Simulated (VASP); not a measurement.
# Au in VASP: notebook, part 2 of 2

VASP 6.6.1. The steps go on from the part before.

## 4. Single point, PBE, non-collinear spin, zero start, spin-orbit coupling

This run uses another cell than the first one, of 17.79 Å³/atom.

Contents of INCAR:

```
SYSTEM = Au
ALGO = Normal
EDIFF = 1E-6
ENCUT = 520
GGA = PE
GGA_COMPAT = .False.
ISIF = 2
ISMEAR = -1
LASPH = .True.
LCHARG = .True.
LMAXMIX = 4
LORBIT = 11
LORBMOM = .True.
LREAL = .False.
LSORBIT = .True.
LVHAR = .True.
LWAVE = .False.
MAGMOM = 0 0 0
NBANDS = 22
NELM = 150
PREC = Accurate
SIGMA = 0.03
```

Contents of KPOINTS:

```
k-points
0
Gamma
  14 14 14
  0 0 0
```

Contents of POSCAR:

```
Au
1.0
    0.0000000000      2.0720173405      2.0720173405
    2.0720173405      0.0000000000      2.0720173405
    2.0720173405      2.0720173405      0.0000000000
Au
1
Direct
    0.0000000000      0.0000000000      0.0000000000
```

Potentials or basis: VASP PAW PBE potentials, release 64 (Au).

Run with:

```console
$ cat potpaw_PBE.64/Au/POTCAR > POTCAR
$ mpirun -np 1 vasp_ncl > vasp.out
```

OUTCAR:

```text
SYSTEM = Au
   EDIFF = 1E-6
   ENCUT = 520
   GGA = PE
   ISIF = 2
   ISMEAR = -1
   LASPH = .True.
   LORBIT = 11
   LREAL = .False.
   LSORBIT = .True.
   NELM = 150
   PREC = Accurate

 ion  position               nearest neighbor table
   1  0.000  0.000  0.000-

  LATTYP: Found a face centered cubic cell.
 ALAT       =     4.1440346810

  Lattice vectors:

 A1 = (   0.0000000000,   2.0720173405,   2.0720173405)
 A2 = (   2.0720173405,   0.0000000000,   2.0720173405)
 A3 = (   2.0720173405,   2.0720173405,   0.0000000000)

Analysis of symmetry for initial positions (statically):
=====================================================================
 Subroutine PRICEL returns:
 Original cell was already a primitive cell.

 Routine SETGRP: Setting up the symmetry group for a
 face centered cubic supercell.

 Subroutine GETGRP returns: Found 48 space group operations
 (whereof 48 operations were pure point group operations)
 out of a pool of 48 trial point group operations.

The static configuration has the point symmetry O_h .

Analysis of symmetry for dynamics (positions and initial velocities):
=====================================================================
 Subroutine PRICEL returns:
 Original cell was already a primitive cell.

 Routine SETGRP: Setting up the symmetry group for a
 face centered cubic supercell.

 Subroutine GETGRP returns: Found 48 space group operations
 (whereof 48 operations were pure point group operations)
 out of a pool of 48 trial point group operations.

The dynamic configuration has the point symmetry O_h .

Analysis of structural, dynamic, and magnetic symmetry:
=====================================================================
 Subroutine PRICEL returns:
 Original cell was already a primitive cell.
[... 771 lines left out ...]
  -------------------------------------------------------------------------------------
  Total        0.0041641      0.0041641      0.0041641      0.0000000      0.0000000     -0.0000000
  in kB        0.3749940      0.3749940      0.3749940      0.0000000      0.0000000     -0.0000000
  external PRESSURE =       0.3749940 kB  Pullay stress =       0.0000000 kB

 VOLUME and BASIS-vectors are now :
 -----------------------------------------------------------------------------
  energy-cutoff  :      520.00
  volume of cell :       17.79
      direct lattice vectors                 reciprocal lattice vectors
     0.000000000  2.072017340  2.072017340    -0.241310722  0.241310722  0.241310722
     2.072017340  0.000000000  2.072017340     0.241310722 -0.241310722  0.241310722
     2.072017340  2.072017340  0.000000000     0.241310722  0.241310722 -0.241310722

 POSITION                                       TOTAL-FORCE (eV/Angst)
 -----------------------------------------------------------------------------------
      0.00000      0.00000      0.00000         0.000000      0.000000      0.000000
 -----------------------------------------------------------------------------------
    total drift:                               -0.000000      0.000000     -0.000000

  FREE ENERGIE OF THE ION-ELECTRON SYSTEM (eV)
  ---------------------------------------------------
  free  energy   TOTEN  =        -3.5046097082 eV

  energy  without entropy=       -3.5040274607  energy(sigma->0) =       -3.50431858

 orbital moment (x)

 # of ion     p       d       tot
 ----------------------------------------
  1        -0.000   0.000   0.000
 ----------------------------------------
           -0.000   0.000   0.000

 orbital moment (y)

 # of ion     p       d       tot
 ----------------------------------------
  1        -0.000  -0.000  -0.000
 ----------------------------------------
           -0.000  -0.000  -0.000

 orbital moment (z)

 # of ion     p       d       tot
 ----------------------------------------
  1         0.000   0.000   0.000
 ----------------------------------------
            0.000   0.000   0.000

 Spin-Orbit-Coupling matrix elements

 Ion:    1  E_soc:     -0.5763081
 l=   1
     0.0000000    -0.0245183    -0.0245183
    -0.0245183     0.0000000    -0.0245183
    -0.0245183    -0.0245183     0.0000000
 l=   2
     0.0000000    -0.0156688     0.0000000    -0.0156688    -0.0558643
    -0.0156688     0.0000000    -0.0418982    -0.0156688    -0.0139661
     0.0000000    -0.0418982     0.0000000    -0.0418982     0.0000000
    -0.0156688    -0.0156688    -0.0418982     0.0000000    -0.0139661
    -0.0558643    -0.0139661     0.0000000    -0.0139661     0.0000000
 l=   3
     0.0000000     0.0000000     0.0000000     0.0000000     0.0000000     0.0000000     0.0000000
     0.0000000     0.0000000     0.0000000     0.0000000     0.0000000     0.0000000     0.0000000
     0.0000000     0.0000000     0.0000000     0.0000000     0.0000000     0.0000000     0.0000000
     0.0000000     0.0000000     0.0000000     0.0000000     0.0000000     0.0000000     0.0000000
     0.0000000     0.0000000     0.0000000     0.0000000     0.0000000     0.0000000     0.0000000
     0.0000000     0.0000000     0.0000000     0.0000000     0.0000000     0.0000000     0.0000000
     0.0000000     0.0000000     0.0000000     0.0000000     0.0000000     0.0000000     0.0000000

 total charge

# of ion       s       p       d       tot
------------------------------------------
    1        0.527   0.339   8.737   9.602

 magnetization (x)

# of ion       s       p       d       tot
------------------------------------------
    1        0.000   0.000  -0.000  -0.000

 magnetization (y)

# of ion       s       p       d       tot
------------------------------------------
    1        0.000   0.000  -0.000   0.000

 magnetization (z)

# of ion       s       p       d       tot
------------------------------------------
    1        0.000  -0.000   0.000  -0.000
```

Run time: 2 min. Hardware: 1 thread of Intel Xeon 8259CL, shared host; peak memory 0.23 GiB.

What came out:

```
Free energy                                           : -3.5046 eV
Pressure                                              : 0.0 GPa
Net moment                                            : 0.00 μB per cell
Valence electrons inside the program's atomic spheres : Au 9.60
```

Moments on the atoms (μB; x, y, z):
```
Au  0.00 0.00 0.00
```

## 5. The runs side by side

| spin | cell | k mesh | gap on the mesh (eV) | pressure (GPa) |
| --- | --- | --- | --- | --- |
| off | a = 2.910, b = 2.910, c = 2.880 Å, angles 60.3, 60.3, 59.3°, 1 atom | 14 × 14 × 14 | none | 6.2 |
| off | a = 2.910, b = 2.910, c = 2.880 Å, angles 60.3, 60.3, 59.3°, 1 atom | 18 × 18 × 18 | none | 6.3 |
| non-collinear, zero start, SOC | a = 2.930 Å, angles 60.0°, 1 atom | 14 × 14 × 14 | - | 0.0 |

Alike in all rows: task single point; level PBE; potentials or basis VASP PAW PBE potentials, release 64 (Au); cutoff (eV) 520; smearing fermi-dirac 0.03 eV.

Caveats: the cell stands under pressure (at least some runs); spin-orbit coupling is left out, which moves the levels of the heavy elements (at least some runs).

Absolute energies hang on the potentials; compare differences alone.
